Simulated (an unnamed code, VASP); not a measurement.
# Two plane-wave programs on ZnO

Contents of INCAR:

```
SYSTEM = ZnO
PREC = Accurate
ENCUT = 520
EDIFF = 1E-6
ISMEAR = 0
SIGMA = 0.05
LREAL = .FALSE.
LASPH = .TRUE.
NELM = 100
ALGO = Normal
ISIF = 2
LWAVE = .FALSE.
LCHARG = .TRUE.
GGA = CA
LELF = .TRUE.
LVHAR = .TRUE.
NBANDS = 26
```

Contents of KPOINTS:

```
Automatic mesh
0
G
  12 12 6
  0 0 0
```

The input POSCAR:

```
ZnO
1.0
    3.2308276147      0.0000000000      0.0000000000
   -1.6154138073      2.7979787896      0.0000000000
    0.0000000000      0.0000000000      5.0148906235
Zn O
2 2
Direct
    0.3333333333      0.6666666667      0.0018514197
    0.6666666667      0.3333333333      0.5018514197
    0.3333333333      0.6666666667      0.4028559245
    0.6666666667      0.3333333333      0.9028559245
```

Input for the unnamed code:

```yaml
crystal:
  lattice:
    - [3.2308276147, 0.0, 0.0]
    - [-1.6154138073, 2.7979787896, 0.0]
    - [0.0, 0.0, 5.0148906235]
  atoms:
    - { symbol: Zn, position: [0.3333333333, 0.6666666667, 0.0018514197] }
    - { symbol: Zn, position: [0.6666666667, 0.3333333333, 0.5018514197] }
    - { symbol: O, position: [0.3333333333, 0.6666666667, 0.4028559245] }
    - { symbol: O, position: [0.6666666667, 0.3333333333, 0.9028559245] }
basis:
  ecutwfc: 520.0
kpoints:
  mp_grid: { grid: [12, 12, 6] }
hamiltonian:
  xc: lda
  pseudopotentials: { kind: paw, paw: { folder: soft_1 } }
scf:
  occupations: { method: gaussian, width: 0.05 }
output:
  forces: true
  stress: true
  eigenvalues: true
  write_density: true
  write_potential: true
  elf: true
  volumetric_format: npy
```

Alike in both runs: task single point; functional LDA; k mesh 12 × 12 × 6; occupations gaussian, width 0.05 eV; no spin polarisation.

```csv
,VASP,unnamed code
version,VASP 6.6.1,unnamed code
potentials or method,"VASP PAW LDA potentials, release 64 (Zn, O), cutoff 520 eV","scalar-relativistic, plane waves, PAW"
valence electrons in the cell,36,36
```

The unnamed code gave:

- gap on the k mesh at the Fermi level (eV): 0.85
- least direct gap on the mesh (eV): 0.85
- pressure (GPa): -0.3
- traceless stress, the component that is largest in VASP (GPa): -0.64
- rms of the force components (eV/Å): 0.179

**Question.** Which values does VASP return?

**Answer.** gap on the k mesh at the Fermi level (eV): 0.86; least direct gap on the mesh (eV): 0.86; pressure (GPa): 0.8; traceless stress, the component that is largest in VASP (GPa): -0.88; rms of the force components (eV/Å): 0.184.

LDA's correlation is that of Perdew and Zunger in VASP and of Perdew and Wang (1992) in the unnamed code. Atom by atom the forces differ by 0.005 eV/Å (rms over components).

How long it took:

- unnamed code: 29 s of wall time on 1 thread of an Arm Neoverse N1, started by `dft run input.yaml --threads 1 --pin off --max-ram 2048MiB --backend cpu --events-out ev --progress --plain --runs-dir out`.

Each time is that of a single run on a host shared with other jobs, which can slow it. A run may also have computed things that aren't shown. The unnamed code was a development build. These times show the scale of the cost.
